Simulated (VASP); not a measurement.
A run of VASP 6.6.1:

Contents of INCAR:

```
SYSTEM = BaInGe
PREC = Accurate
ENCUT = 500
EDIFF = 1E-6
ISMEAR = 0
SIGMA = 0.1
LREAL = .False.
LASPH = .True.
NELM = 120
ALGO = Normal
ISIF = 2
LWAVE = .False.
LCHARG = .False.
GGA = PS
NBANDS = 26
GGA_COMPAT = .False.
```

The input KPOINTS:

```
Automatic mesh
0
Gamma
  9 9 7
  0 0 0
```

The input POSCAR:

```
BaInGe
1.0
    4.7126120000      0.0000000000      0.0000000000
   -2.3563060000      4.0812420000      0.0000000000
    0.0000000000      0.0000000000      5.0943700000
Ba In Ge
1 1 1
Direct
    0.0000000000      0.0000000000      0.0067440000
    0.3333333333      0.6666666667      0.5355600000
    0.6666666667      0.3333333333      0.4576970000
```

Potentials or basis: VASP PAW PBE potentials, release 64 (Ba_sv, In_d, Ge_d).

Run with:

```bash
$ cat potpaw_PBE.64/Ba_sv/POTCAR potpaw_PBE.64/In_d/POTCAR potpaw_PBE.64/Ge_d/POTCAR > POTCAR
$ mpirun -np 1 vasp_std > vasp.out
```

Hardware: 1 thread of Intel Xeon 8481C, with other jobs on the host.

Q: How long does it take, and how much memory?

A: Run time: 120 s on 1 thread of Intel Xeon 8481C, on a shared host, peak memory 0.35 GiB. Counts: scf iterations 13, k points 69.
